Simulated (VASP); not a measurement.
# Cu (I4/mmm) in VASP: notebook

Runs on Cu. Level: PBEsol. Tasks: single point.

Everything below comes from runs of VASP 6.6.1. Logs are shortened: lines on timing, memory, paths and dates and some standing lists are left out, and cuts for length are marked.

### 1 The cell of the first run

It takes space group I4/mmm (No. 139, tetragonal). Conventional cell: a = 2.909 Å, b = 2.909 Å, c = 2.459 Å, α = 90.00°, β = 90.00°, γ = 90.00°. Cu (site symmetry 4/mmm) has 14 Cu at 2.40 to 2.91 Å within 3.2 Å.

### 2 Single point, PBEsol (10.41 Å³/atom)

File INCAR:

```
SYSTEM = Cu
PREC = Accurate ; ENCUT = 520
EDIFF = 1E-7 ; ISMEAR = 0
SIGMA = 0.15 ; LREAL = .FALSE.
LASPH = .TRUE. ; NELM = 60
ALGO = Normal ; ISIF = 2
LWAVE = .FALSE. ; LCHARG = .TRUE.
GGA = PS ; LELF = .TRUE.
LVHAR = .TRUE. ; NBANDS = 12
```

File KPOINTS:

```
regular mesh
0
G
  24 24 24
  0 0 0
```

File POSCAR:

```
Cu
1.0
    0.0000000000      2.0572216163      1.2293956379
    2.0572216163      0.0000000000      1.2293956379
    2.0572216163      2.0572216163      0.0000000000
Cu
1
Direct
    0.0000000000      0.0000000000      0.0000000000
```

Potentials or basis: VASP PAW PBE potentials, release 64 (Cu).

Run with:

```sh
> cat potpaw_PBE.64/Cu/POTCAR > POTCAR
> mpirun -np 1 vasp_std > vasp.out
```

OUTCAR:

```text
SYSTEM = Cu
   PREC = Accurate
   ENCUT = 520
   EDIFF = 1E-7
   ISMEAR = 0
   LREAL = .FALSE.
   LASPH = .TRUE.
   NELM = 60
   ISIF = 2
   GGA = PS

 ion  position               nearest neighbor table
   1  0.000  0.000  0.000-

  LATTYP: Found a body centered tetragonal cell.
 ALAT       =     2.9093507106
 C/A-ratio  =     0.8451340249

  Lattice vectors:

 A1 = (   0.0000000000,  -2.0572216163,  -1.2293956379)
 A2 = (   0.0000000000,   2.0572216163,  -1.2293956379)
 A3 = (   2.0572216163,   0.0000000000,   1.2293956379)

Analysis of symmetry for initial positions (statically):
=====================================================================
 Subroutine PRICEL returns:
 Original cell was already a primitive cell.

 Routine SETGRP: Setting up the symmetry group for a
 body centered tetragonal supercell.

 Subroutine GETGRP returns: Found 16 space group operations
 (whereof 16 operations were pure point group operations)
 out of a pool of 16 trial point group operations.

The static configuration has the point symmetry D_4h.

Analysis of symmetry for dynamics (positions and initial velocities):
=====================================================================
 Subroutine PRICEL returns:
 Original cell was already a primitive cell.

 Routine SETGRP: Setting up the symmetry group for a
 body centered tetragonal supercell.

 Subroutine GETGRP returns: Found 16 space group operations
 (whereof 16 operations were pure point group operations)
 out of a pool of 16 trial point group operations.

The dynamic configuration has the point symmetry D_4h.

 Subroutine INISYM returns: Found 16 space group operations
 (whereof 16 operations are pure point group operations),
 and found     1 'primitive' translations

----------------------------------------------------------------------------------------

                                     Primitive cell

  volume of cell :      10.4060

  direct lattice vectors                    reciprocal lattice vectors
     0.000000000  2.057221616  1.229395638    -0.243046250  0.243046250  0.406703900
     2.057221616  0.000000000  1.229395638     0.243046250 -0.243046250  0.406703900
     2.057221616  2.057221616  0.000000000     0.243046250  0.243046250 -0.406703900

  length of vectors
     2.396575560  2.396575560  2.909350711     0.532495091  0.532495091  0.532495091

  position of ions in fractional coordinates (direct lattice)
[... 83 lines left out ...]
   ISIF   =      2    stress and relaxation
   ISYM   =      2    0-nonsym 1-usesym 2-fastsym
   POTIM  = 0.5000    time-step for ionic-motion
   TEBEG  =    0.0;   TEEND  =   0.0 temperature during run
   PSTRESS=    0.0 pullay stress
   NELECT =      11.0000    total number of electrons
   NUPDOWN=      -1.0000    fix difference up-down
   EMIN   =  10.00;   EMAX   =-10.00  energy-range for DOS
   EFERMI =   0.00;   METHOD = LEGACY
   ISMEAR =     0;   SIGMA  =   0.15  broadening in eV -4-tet -1-fermi 0-gaus
   EFERMI_NEDOS =   21; number of points for ismear=-14 and -15
   IALGO  =     38    algorithm
   IMIX   =      4    mixing-type and parameters
     AMIX     =   0.40;   BMIX     =  1.00
     AMIX_MAG =   1.60;   BMIX_MAG =  1.00
  volume/ion in A,a.u.               =      10.41        70.22
  Fermi-wavevector in a.u.,A,eV,Ry     =   1.667674  3.151447 37.839653  2.781136
  Thomas-Fermi vector in A             =   2.753655
   LORBIT       =      0    0 simple, 1 ext, 2 COOP (PROOUT), +10 PAW based schemes
   GGA     = PS    functional components
   LHFCALC =     F    Hartree Fock is set to
   AEXX    =    0.0000 exact exchange contribution
   IVDW    =     0    specifies the selected vdW correction
   LEPSILON=     F    determine dielectric tensor
   LRPA    =     F    only Hartree local field effects (RPA)
 non-spin polarized calculation
 Gauss-broadening in eV      SIGMA  =   0.15
  energy-cutoff  :      520.00
  volume of cell :       10.41
 maximum number of plane-waves:       293
 NGX is ok and might be reduce to    18

 number of electron      11.0000005 magnetization

 Free energy of the ion-electron system (eV)
  ---------------------------------------------------
  ext. energy  EPLUGINS =         0.00000000
  ---------------------------------------------------
  free energy    TOTEN  =        -4.19974360 eV

  energy without entropy =       -4.19593749  energy(sigma->0) =       -4.19784054

 E-fermi :   9.1015     XC(G=0): -13.6605

 val. band max:        9.0989157535   @ k =  -0.4167   0.1667   0.0000
 cond. band min:       9.1028358601   @ k =   0.5000   0.1250   0.3333
 fundamental gap:      0.0039201066
 Fermi energy:         9.1014843999

 k-point     1 :       0.0000    0.0000    0.0000
  band No.  band energies     occupation
      1      -1.3200      2.00000
      2       5.0502      2.00000
      3       5.9186      2.00000
      4       5.9186      2.00000
      5       6.1300      2.00000
      6       7.0754      2.00000
      7      32.9565      0.00000
      8      32.9565      0.00000
      9      37.3817      0.00000
     10      38.2278      0.00000
     11      38.7647      0.00000
     12      40.6751      0.00000
[... 331 lines left out ...]
 k-point    24 :       0.4583    0.0417    0.0000
  band No.  band energies     occupation
      1       3.3327      2.00000
      2       4.4443      2.00000
      3       6.5262      2.00000
      4       7.1629      2.00000
      5       7.5388      2.00000
      6       8.7859      1.99707
      7      15.3966      0.00000
      8      26.3339      0.00000
      9      26.4147      0.00000
     10      31.3698      0.00000
     11      34.5775      0.00000
     12      41.5594      0.00000

 [... further k-points ...]

------------------------ aborting loop because EDIFF is reached ----------------------------------------

  FORCE on cell =-STRESS in cart. coord.  units (eV):
  Direction    XX          YY          ZZ          XY          YZ          ZX
  --------------------------------------------------------------------------------------
  -------------------------------------------------------------------------------------
  Total        1.0943725      1.0943725      1.7246787      0.0000000      0.0000000      0.0000000
  in kB      168.4969096    168.4969096    265.5430574      0.0000000      0.0000000      0.0000000
  external PRESSURE =     200.8456256 kB  Pullay stress =       0.0000000 kB

 VOLUME and BASIS-vectors are now :
 -----------------------------------------------------------------------------
  energy-cutoff  :      520.00
  volume of cell :       10.41
      direct lattice vectors                 reciprocal lattice vectors
     0.000000000  2.057221616  1.229395638    -0.243046250  0.243046250  0.406703900
     2.057221616  0.000000000  1.229395638     0.243046250 -0.243046250  0.406703900
     2.057221616  2.057221616  0.000000000     0.243046250  0.243046250 -0.406703900

 POSITION                                       TOTAL-FORCE (eV/Angst)
 -----------------------------------------------------------------------------------
      0.00000      0.00000      0.00000         0.000000      0.000000     -0.000000
 -----------------------------------------------------------------------------------
    total drift:                               -0.000000      0.000000      0.000000

  FREE ENERGIE OF THE ION-ELECTRON SYSTEM (eV)
  ---------------------------------------------------
  free  energy   TOTEN  =        -4.1997435971 eV

  energy  without entropy=       -4.1959374897  energy(sigma->0) =       -4.19784054
```

Wall time 3.7 min (1 thread of Intel Xeon 8259CL, shared host); peak memory 0.24 GiB.

What came out:

- Free energy: -4.1997 eV
- Pressure: 20.1 GPa
- Band gap on the k mesh: zero (an odd number of electrons rules out a gap without spin polarisation)

Levels at points of the mesh, in eV from the Fermi level:
```csv
k point,band 2,band 3,band 4,band 5,band 6,band 7,band 8,band 9,band 10,band 11
"(0.00, 0.00, 0.00)",-4.05,-3.18,-3.18,-2.97,-2.03,23.86,23.86,28.28,29.13,29.66
"(0.50, 0.00, 0.00)",-4.70,-2.45,-1.76,-1.51,-0.37,5.88,17.26,17.61,21.76,25.31
"(0.50, 0.50, 0.00)",-5.41,-1.71,-1.71,-1.53,6.55,6.55,12.85,13.86,13.99,21.09
"(0.50, 0.00, 0.50)",-3.69,-3.05,-2.42,-1.85,-1.54,3.82,21.89,23.31,26.30,29.26
```

Caveat: the stress differs along the axes, from 17 to 27 GPa; the PAW data sets were made with another functional, which shifts forces and pressure a little.

### 3 Single point, PBEsol (10.41 Å³/atom)

File INCAR:

```
  PREC = Accurate
  ENCUT = 520
  EDIFF = 1E-6
  ISMEAR = 0
  SIGMA = 0.15
  LREAL = False
  LASPH = True
  NELM = 100
  ALGO = Normal
  ISIF = 2
  LWAVE = False
  LCHARG = True
  GGA = PS
  LELF = True
  LVHAR = True
  NBANDS = 12
```

File KPOINTS:

```
Automatic mesh
0
Gamma
  24 24 24
```

File POSCAR:

```
Cu
1.0
    0.0000000000      1.7932892058      1.6179055215
    1.7932892058      0.0000000000      1.6179055215
    1.7932892058      1.7932892058      0.0000000000
Cu
1
Direct
    0.0000000000      0.0000000000      0.0000000000
```

Potentials or basis: VASP PAW PBE potentials, release 64 (Cu).

Run with:

```sh
> cat potpaw_PBE.64/Cu/POTCAR > POTCAR
> mpirun -np 1 vasp_std > vasp.out
```

It took 2.9 min on 1 thread of Intel Xeon 8259CL, shared host; peak memory 0.24 GiB.

It converged, with:

- Free energy: -4.2471 eV
- Pressure: 18.4 GPa
- Band gap on the k mesh: zero (an odd number of electrons rules out a gap without spin polarisation)

Stress tensor (GPa, compression positive):
```
16.79  0.00  0.00
 0.00 16.79  0.00
 0.00  0.00 21.59
```

Levels at points of the mesh, in eV from the Fermi level:
```csv
k point,band 4,band 5,band 6,band 7,band 8,band 9
"(0.00, 0.00, 0.00)",-3.09,-2.78,-2.23,23.78,26.95,26.95
"(0.50, 0.00, 0.00)",-1.91,-1.65,-1.42,4.45,21.06,22.32
"(0.50, 0.50, 0.00)",-1.59,-1.59,3.12,9.98,12.32,12.32
"(0.50, 0.00, 0.50)",-1.80,-1.46,0.56,7.06,15.03,15.07
```

Caveat: the cell stands under pressure; the PAW data sets were made with another functional, which shifts forces and pressure a little.
